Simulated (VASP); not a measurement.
Write the native input for VASP 6.6.1 that does the following.

```yaml
Task: electric field gradients
Functional: PBE
Potentials_or_basis: VASP PAW PBE potentials, release 64 (Ga_d, As)
Cutoff: 400 eV
k_mesh: 14 × 14 × 14
Occupations: gaussian, width 0.05 eV
Spin: no spin polarisation
Dipole_correction: no
Further_INCAR_settings: ALGO = Normal; EDIFF = 1e-08; NBANDS = 16
```

The structure of GaAs lies in POSCAR:

```
GaAs
1.0
    0.0000000000      2.8727620527      2.8727620527
    2.8727620527      0.0000000000      2.8727620527
    2.8727620527      2.8727620527      0.0000000000
Ga As
1 1
Direct
    0.0000000000      0.0000000000      0.0000000000
    0.2500000000      0.2500000000      0.2500000000
```

The input as run:

INCAR

```
ALGO = Normal
EDIFF = 1E-8
ENCUT = 400
GGA = PE
GGA_COMPAT = F
ISIF = 2
ISMEAR = 0
LASPH = T
LCHARG = F
LEFG = T
LREAL = F
LWAVE = F
NBANDS = 16
NELM = 120
PREC = Accurate
SIGMA = 0.05
```

KPOINTS

```
k-points
0
Gamma
  14 14 14
```

Potentials or basis: VASP PAW PBE potentials, release 64 (Ga_d, As).

Run with:

```console
$ cat potpaw_PBE.64/Ga_d/POTCAR potpaw_PBE.64/As/POTCAR > POTCAR
$ mpirun -np 1 vasp_std > vasp.out
```

Results of the run:

```json
{"Pressure": "0.0 GPa", "Band gap on the k mesh": "0.16 eV", "Largest electric field gradient by atom": "under 0.05 V/Å² on every atom"}
```

Caveat: semilocal functionals underestimate gaps, and a narrow one can read as zero.

Run time: 90 s on 1 thread of Intel Xeon 8481C, with other jobs on the host, peak memory 0.19 GiB.
